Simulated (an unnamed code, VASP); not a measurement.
**Two plane-wave programs on Cs3Li2**

File INCAR:

```
PREC = Accurate
ENCUT = 600
EDIFF = 1E-6
ISMEAR = 0
SIGMA = 0.1
LREAL = False
LASPH = True
NELM = 100
ALGO = Normal
ISIF = 3
LWAVE = False
LCHARG = False
GGA = PE
IBRION = 2
NSW = 100
EDIFFG = -0.01
```

Contents of KPOINTS:

```
Automatic mesh
0
Gamma
  6 6 6
```

File POSCAR:

```
Cs3Li2
1.0
    7.2338737297      0.0000000000      0.0000000000
    0.0000000000      7.2338737297      0.0000000000
    0.0000000000      0.0000000000      7.2338737297
Cs Li
3 2
Direct
    0.0000000000      0.5000000000      0.5000000000
    0.5000000000      0.0000000000      0.5000000000
    0.5000000000      0.5000000000      0.0000000000
    0.5000000000      0.5000000000      0.5000000000
    0.0000000000      0.0000000000      0.0000000000
```

Input for the unnamed code:

```yaml
crystal:
  lattice:
    - [7.2338737297, 0.0, 0.0]
    - [0.0, 7.2338737297, 0.0]
    - [0.0, 0.0, 7.2338737297]
  atoms:
    - { symbol: Cs, position: [0.0, 0.5, 0.5] }
    - { symbol: Cs, position: [0.5, 0.0, 0.5] }
    - { symbol: Cs, position: [0.5, 0.5, 0.0] }
    - { symbol: Li, position: [0.5, 0.5, 0.5] }
    - { symbol: Li, position: [0.0, 0.0, 0.0] }
basis:
  ecutwfc: 420
kpoints:
  mp_grid: { grid: [6, 6, 6] }
hamiltonian:
  xc: pbe
scf:
  occupations: { method: gaussian, width: 0.1 }
output:
  forces: true
  stress: true
  eigenvalues: true
  write_density: true
  write_potential: true
  elf: true
  volumetric_format: npy
relax:
  adjacent_minimum: "off"
  f_tol: 0.01
  max_steps: 80
  cell: { stress_tol: 0.05 }
```

Alike in both runs: task relaxation of cell and atoms; functional PBE; k mesh 6 × 6 × 6; occupations gaussian, width 0.1 eV; no spin polarisation.

|  | VASP | unnamed code |
| --- | --- | --- |
| version | VASP 6.6.1 | unnamed code |
| potentials or method | VASP PAW PBE potentials, release 64 (Cs_sv, Li_sv) | scalar-relativistic, plane waves, PAW |
| plane-wave cutoff (eV) | 600 | 420 |
| valence electrons in the cell | 33 | 33 |

|  | VASP | unnamed code | unnamed code less VASP |
| --- | --- | --- | --- |
| gap on the k mesh at the Fermi level, each at its own relaxed structure (eV) | none | none | - |
| relaxed volume (Å³/atom) | 86.19 | 86.64 | +0.448 |
| relaxed length of the cell vector where the two differ most in proportion (Å) | 7.553 | 7.566 | +0.0131 |

A gap of «none» marks a metal or a gap that the smearing closes.

Spin-orbit coupling is off throughout. Noted on VASP's run: the cutoff is under 1.25 times that of the potentials, so the pressure is a little rough.

Time and hardware:

- unnamed code: 72 s of wall time on 1 thread of an Arm Neoverse V2, started by `dft run input.yaml --threads 1 --pin off --max-ram 2048MiB --backend cpu --events-out ev --progress --plain --runs-dir out`.

Each time is that of a single run on a shared host, so it is rough. The unnamed code's time covers its whole relaxation, of 5 steps. The unnamed code was a development build.
